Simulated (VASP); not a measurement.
Crystal: BAs.

```xyz
2
Lattice="0.0000 2.3885 2.3885 2.3885 0.0000 2.3885 2.3885 2.3885 0.0000" Properties=species:S:1:pos:R:3 pbc="T T T"
B     0.0000    0.0000    0.0000
As    3.5828    3.5828    3.5828
```

Program: VASP 6.6.1. Alike in all runs: task single point; potentials or basis VASP PAW PBE potentials, release 64 (B, As); no spin polarisation; cell as given; k mesh 4 × 4 × 4; smearing gaussian 0.05 eV.

Task: Order these runs on this cell by their band gap on the k mesh, lowest first.
A. level PBE-based screened hybrid with 25 % exact exchange; cutoff (eV) 420; grid for exact exchange (PRECFOCK) Normal; share of exact exchange 0.25; screening parameter 0.3 1/Å
B. level PBE; cutoff (eV) 500
C. level HF; cutoff (eV) 420; grid for exact exchange (PRECFOCK) Normal; share of exact exchange 1
D. level PBE-based screened hybrid with 50 % exact exchange; cutoff (eV) 420; grid for exact exchange (PRECFOCK) Normal; share of exact exchange 0.5; screening parameter 0.20787 1/Å

Result: B (1.41 eV), A (1.92 eV), D (2.88 eV), C (8.00 eV).

Caveats: all runs use coarse meshes.

A k mesh can miss the band edges.

Time and hardware: 4 timed runs behind this (inputs of 2 atoms) needed 5.3 s to 2.2 min of wall time each, on one MPI rank of Intel Xeon 8481C. Of these: PBE single point, 5.3 s; HF single point, 92 s. Launch command: `mpirun -np 1 vasp_std > vasp.out`. Each time covers all that its run computed. The hosts were shared with other jobs, which can slow a run.
